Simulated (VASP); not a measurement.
Al3S4I, 8 atoms in the cell. The structure is orthorhombic, space group Pmm2 (No. 25). The conventional cell has a = 3.615 Å, b = 9.411 Å, c = 7.402 Å, α = 90.00°, β = 90.00°, γ = 90.00°. Within 2.9 Å of Al (site symmetry m) lie 3 S at 2.18 to 2.30 Å. Al (site symmetry mm2) has 4 S at 2.20 to 2.35 Å within 2.9 Å. Within 2.9 Å of S (site symmetry mm2) lie 2 Al at 2.18 Å. Within 3.0 Å of S (site symmetry m) lie 3 Al at 2.30 to 2.35 Å. S (site symmetry mm2) has 2 Al at 2.20 Å within 2.9 Å. I (site symmetry mm2) has 4 Al at 3.10 Å and 2 I at 3.61 Å and 4 S at 3.70 to 3.94 Å within 4.1 Å. 

- Program: VASP 6.6.1
- Task: single point
- Functional: PBE
- Potentials or basis: VASP PAW PBE potentials, release 64 (Al, S, I)
- Cutoff: 520 eV
- k mesh: 4 × 2 × 2
- Occupations: gaussian, width 0.1 eV
- Spin: no spin polarisation
- Dipole correction: no
- Further INCAR settings: ALGO = Normal; EDIFF = 1e-06; NBANDS = 30

Potentials or basis: VASP PAW PBE potentials, release 64 (Al, S, I).

The run is started by

```bash
$ cat potpaw_PBE.64/Al/POTCAR potpaw_PBE.64/S/POTCAR potpaw_PBE.64/I/POTCAR > POTCAR
$ mpirun -np 1 vasp_std > vasp.out
```

Hardware: 1 thread of Intel(R) Xeon(R) 6975P-C (Granite Rapids), with other jobs on the host.

Task: How long does it take, and how much memory?

Result: It took 63 s on 1 thread of Intel(R) Xeon(R) 6975P-C (Granite Rapids) (shared host), peak memory 0.35 GiB. Counts: scf iterations 15, k points 12.
